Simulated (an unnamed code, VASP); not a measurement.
## Ir: VASP beside the unnamed code

File POSCAR:

```
Ir
1.0
    2.7650047667      0.0000000000      0.0000000000
   -1.3825023834      2.3945643696      0.0000000000
    0.0000000000      0.0000000000      4.4859097335
Ir
2
Direct
    0.3333333333      0.6666666667      0.2500000000
    0.6666666667      0.3333333333      0.7500000000
```

The input INCAR.step1:

```
PREC     = Accurate       # precision mode
ENCUT    = 620            # plane-wave cutoff, eV
ISMEAR   = -1             # smearing method
SIGMA    = 0.1            # smearing width, eV
LREAL    = False          # projectors in reciprocal space
LASPH    = True           # aspherical terms in the spheres
NELM     = 120            # most SCF steps
NBANDS   = 24             # bands
GGA      = PE             # functional
ALGO     = Normal         # electronic algorithm
EDIFF    = 1E-5           # SCF threshold, eV
LWAVE    = True           # write WAVECAR
LCHARG   = False          # write CHGCAR
GGA_COMPAT= False
```

File INCAR.step2:

```
PREC     = Accurate       # precision mode
ENCUT    = 620            # plane-wave cutoff, eV
EDIFF    = 1E-6           # SCF threshold, eV
ISMEAR   = -1             # smearing method
SIGMA    = 0.1            # smearing width, eV
LREAL    = False          # projectors in reciprocal space
LASPH    = True           # aspherical terms in the spheres
NELM     = 120            # most SCF steps
ALGO     = Normal         # electronic algorithm
ISIF     = 2              # what is computed and relaxed
LWAVE    = False          # write WAVECAR
LCHARG   = False          # write CHGCAR
METAGGA  = R2SCAN         # meta-GGA
LMIXTAU  = True         
NBANDS   = 24             # bands
ISTART   = 1            
GGA_COMPAT= False
```

The input KPOINTS:

```
Automatic mesh
0
Gamma
  15 15 8
```

Input for the unnamed code:

```yaml
crystal:
  lattice:
    - [2.7650047667, 0.0, 0.0]
    - [-1.3825023834, 2.3945643696, 0.0]
    - [0.0, 0.0, 4.4859097335]
  atoms:
    - { symbol: Ir, position: [0.3333333333, 0.6666666667, 0.25] }
    - { symbol: Ir, position: [0.6666666667, 0.3333333333, 0.75] }
hamiltonian:
  xc: r2scan
  pseudopotentials:
    kind: paw
    paw:
      Ir: "pseudopotentials/Ir.paw"
basis:
  ecutwfc: 500
  fft_grid_basis: typed
kpoints:
  mp_grid: { grid: [15, 15, 8], shift: [0, 0, 0] }
magnetization:
  spin_polarized: false
scf:
  occupations: { method: fermi_dirac, width: 0.1 }
  lower_state_search: "off"
output:
  stress: true
```

Alike in both runs: task single point; functional r2SCAN; k mesh 15 × 15 × 8; occupations fermi-dirac, width 0.1 eV; no spin polarisation.

|  | VASP | unnamed code |
| --- | --- | --- |
| version | VASP 6.6.1 | unnamed code |
| potentials or method | VASP PAW PBE potentials, release 64 (Ir_sv_GW) | plane waves (500 eV) with PAW, scalar-relativistic |
| plane-wave cutoff (eV) | 620 | 500 |
| valence electrons in the cell | 34 | 34 |

```tsv
	VASP	unnamed code	unnamed code less VASP
pressure (GPa)	-14.2	-13.3	+0.88
traceless stress, the component that is largest in VASP (GPa)	-0.36	-0.35	+0.009
```

VASP's potentials were made for PBE, not for r2SCAN. The functional is the same, so the differences come from potentials, cutoffs and numerics.

Neither program's run includes spin-orbit coupling.

How long it took:

|  | VASP | unnamed code |
| --- | --- | --- |
| wall time | not given | 14 s |
| run on | 1 core | 1 thread |
| processor | Intel Xeon Platinum 8488C (Sapphire Rapids) | Intel Xeon Platinum 8259CL (Skylake/Cascade Lake) |
| launch command | `mpirun -np 1 vasp_std > vasp.out` | `dft run input.yaml --threads 1 --pin off --max-ram 3584MiB --backend cpu --events-out ev --progress --plain --runs-dir out` |

Each time is that of a single run on a host shared with other jobs, which can slow it. A time includes anything else that the run computed. The unnamed code was a development build.
